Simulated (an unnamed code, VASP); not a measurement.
# One calculation of CsCdAuSe2, two programs

```xyz
10
Lattice="6.5241 -0.0973 0.0065 3.3659 -7.0726 -0.0423 -0.0060 -0.0391 -5.9997" Properties=species:S:1:pos:R:3 pbc="T T T"
Cd    4.8257   -0.2270   -3.0416
Cd    4.9329   -6.9607   -3.1319
Au    6.6780   -6.9529   -6.0129
Au    0.1493   -0.1191   -5.9702
Se    6.7250   -5.5833   -4.2651
Se    6.6114   -1.7321   -4.1637
Se    3.3057   -1.6965   -1.6949
Se    3.2777   -5.5373   -1.6716
Cs    3.2603   -3.5607   -4.6907
Cs    6.4630   -3.4715   -1.5407
```

Alike in both runs: task single point; functional r2SCAN; k mesh 3 × 3 × 3; no spin polarisation.

```csv
,VASP,unnamed code
version,VASP 6.6.1,unnamed code
potentials or method,"VASP PAW PBE potentials, release 64 (Cd, Au, Se, Cs_sv), cutoff 520 eV",PAW plane waves
occupations,"fermi-dirac, width 0.1 eV",fermi-dirac
valence electrons in the cell,88,160
```

The unnamed code gave:

```
pressure (GPa)                                                : 7.9
traceless stress, the component that is largest in VASP (GPa) : -2.23
rms of the force components (eV/Å)                            : 1.047
```

Task: Which values does VASP return?

Result: Pressure (GPa): 8.2; traceless stress, the component that is largest in VASP (GPa): -2.21; rms of the force components (eV/Å): 1.062.

VASP's potentials were made for PBE, not for r2SCAN. Atom by atom the forces differ by 0.025 eV/Å (rms over components). VASP's potentials hold 88 valence electrons a cell and the unnamed code's 160, so a difference there can come from the potentials and not from the codes.

Spin-orbit coupling is off throughout.
